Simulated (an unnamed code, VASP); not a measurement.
# One calculation of CdS, two programs

```xyz
4
Lattice="4.2071 0.0000 0.0000 -2.1036 3.6435 0.0000 0.0000 0.0000 6.7614" Properties=species:S:1:pos:R:3 pbc="T T T"
Cd    0.0000    2.4290   -0.0078
Cd    2.1036    1.2145    3.3729
S     0.0000    2.4290    2.5568
S     2.1036    1.2145    5.9375
```

Change from the starting cell: strained cell.

Alike in both runs: functional PBE; k mesh 6 × 6 × 4; occupations gaussian, width 0.02 eV; no spin polarisation.

The unnamed code relaxed the structure, and its values are those at the end. VASP's run is a single point on that final structure, the one shown.

|  | VASP | unnamed code |
| --- | --- | --- |
| version | VASP 6.6.1 | unnamed code |
| potentials or method | VASP PAW PBE potentials, release 64 (Cd, S) | scalar-relativistic, plane waves, PAW |
| plane-wave cutoff (eV) | 500 | 420 |
| valence electrons in the cell | 36 | 52 |

|  | VASP | unnamed code | unnamed code less VASP |
| --- | --- | --- | --- |
| gap on the k mesh at the Fermi level (eV) | 1.14 | 1.14 | -0.002 |
| least direct gap on the mesh (eV) | 1.14 | 1.14 | -0.002 |
| pressure (GPa) | 0.5 | 0.3 | -0.27 |

With one functional, cell and mesh, what is left measures potentials, basis and numerics. VASP's potentials hold 36 valence electrons a cell and the unnamed code's 52, so a difference there can come from the potentials and not from the codes. The unnamed code's warnings: stress scf threshold loose.

Cost of the runs:

- unnamed code: 2.3 s of wall time on 4 threads of an AMD EPYC 9R45 (Zen 5), started by `dft run input.yaml --threads 4 --pin off --max-ram 10240MiB --backend cpu --events-out ev --progress --plain --runs-dir out`.

Each run was timed once on a shared host, so it is rough. The unnamed code's time covers its whole relaxation, of 4 steps. The unnamed code was a development build.
